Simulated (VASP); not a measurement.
Set up this calculation in VASP 6.6.1, as the native input.

- Task: relaxation of cell and atoms
- Functional: PBE
- Potentials or basis: VASP PAW PBE potentials, release 64 (Be, Zn, O)
- Cutoff: 600 eV
- k mesh: 6 × 6 × 6
- Occupations: gaussian, width 0.1 eV
- Spin: collinear spin, ferromagnetic start
- Starting moments: [0.0, 0.0, 0.0, 1.0, 1.0, 1.0] μB
- Dipole correction: no
- Further INCAR settings: ALGO = Normal; EDIFF = 1e-07; IBRION = 2; EDIFFG = -0.04; NSW = 90; ISIF = 3

The structure of Be2ZnO3 lies in POSCAR:

```
Be2ZnO3
1.0
    4.3186857800      0.0000000000      0.0000000000
   -2.1593428900      3.7400915900      0.0000000000
    0.0000000000      0.0000000000      3.6912318600
Be Zn O
2 1 3
Direct
    0.6666666700      0.3333333300      0.3249999900
    0.3333333300      0.6666666700      0.6750000100
    0.0000000000      0.0000000000      0.5000000000
    0.5000000000      0.0000000000      0.0000000000
    0.0000000000      0.5000000000      0.0000000000
    0.5000000000      0.5000000000      0.0000000000
```

The cell was generated, and may not be a known phase.

The input as run:

INCAR

```
SYSTEM = Be2ZnO3
ALGO = Normal
EDIFF = 1E-7
EDIFFG = -0.04
ENCUT = 600
GGA = PE
GGA_COMPAT = .FALSE.
IBRION = 2
ISIF = 3
ISMEAR = 0
ISPIN = 2
LASPH = .TRUE.
LCHARG = .FALSE.
LORBIT = 11
LREAL = .FALSE.
LWAVE = .FALSE.
MAGMOM = 0 0 0 1 1 1
NELM = 200
NELMIN = 4
NSW = 90
PREC = Accurate
SIGMA = 0.1
```

KPOINTS

```
k-points
0
G
  6 6 6
  0 0 0
```

Potentials or basis: VASP PAW PBE potentials, release 64 (Be, Zn, O).

Launch:

```bash
$ cat potpaw_PBE.64/Be/POTCAR potpaw_PBE.64/Zn/POTCAR potpaw_PBE.64/O/POTCAR > POTCAR
$ mpirun -np 1 vasp_std > vasp.out
```

Results of the run:

```yaml
Relaxed_volume: 11.46 Å³/atom
Relaxed_cell: a = 5.148 Å, b = 5.148 Å, c = 2.995 Å, α = 90.00°, β = 90.00°, γ = 120.00°
Space_group_after_relaxing_to_0.1_Å: P6/mmm (No. 191)
Energy_gained_by_relaxing: 1306.7 meV/atom
Ionic_steps: 17
Pressure_after_relaxing: 0.1 GPa
Band_gap_on_the_k_mesh: zero (filled and empty bands overlap)
Net_moment: 0.00 μB per cell
Valence_electrons_inside_the_program's_atomic_spheres: Be 1.59; Zn 10.31; O 5.10
```

Caveat: the volume moved by over 15 % at a fixed basis, so the end points are rough; semilocal functionals underestimate gaps, and a narrow one can read as zero.

It took 19 min on 1 thread of Intel Xeon 8259CL, on a shared host, peak memory 0.29 GiB.
